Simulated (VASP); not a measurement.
Runs of VASP 6.6.1 on HfB. Symmetry: Fm-3m, No. 225, cubic system. The conventional cell has a = 4.620 Å, b = 4.620 Å, c = 4.620 Å, α = 90.00°, β = 90.00°, γ = 90.00°. Within 3.1 Å of Hf (site symmetry m-3m) lie 6 B at 2.31 Å. B (site symmetry m-3m) has 6 Hf at 2.31 Å within 3.1 Å. 

```tsv
level	k mesh	grid for exact exchange (PRECFOCK)	share of exact exchange	screening parameter	gap on the mesh (eV)	pressure (GPa)
HSE06+D3(BJ)	6 × 6 × 6	Normal	0.25	0.2079 1/Å	none	20.4
PBE0+D4	6 × 6 × 6	Normal	0.25	-	none	23.3
PBE	8 × 8 × 8	-	-	-	none	(b)
PBE-based global hybrid with 50 % exact exchange	6 × 6 × 6	Normal	0.5	-	none	25.0
PBE	6 × 6 × 6	-	-	-	none	(a)
```

Alike in all rows: task single point; potentials or basis VASP PAW PBE potentials, release 64 (Hf_pv, B); no spin polarisation; cell as given; cutoff (eV) 520; smearing gaussian 0.05 eV.

Problem. Fill in the values left out.

Solution. (a) 30.6; (b) 30.8.

Caveats: some runs use coarse meshes; spin-orbit coupling is left out, which moves the levels of the heavy elements; an odd number of electrons without spin polarisation forces a metal; a magnetic or distorted state may lie lower; the PAW data sets were made with another functional, which shifts forces and pressure a little (at least some runs); the cell stands under pressure (at least some runs).

A k mesh can miss the band edges, and the runs leave out spin-orbit coupling on Hf.

A gap of «none» marks levels without a gap at the run's occupations.

Time and hardware: 5 timed runs behind this (inputs of 2 atoms) took 4.3 s to 18 min of wall time each (median 17 min), on one MPI rank of AMD EPYC 9R45 (Zen 5). For example: PBE single point (2 runs), 4.3 to 6.1 s each; PBE0+D4 single point, 17 min; HSE06+D3(BJ) single point, 18 min. Launch command: `mpirun -np 1 vasp_std > vasp.out`. This isn't a like-for-like benchmark. The hosts were shared with other jobs.
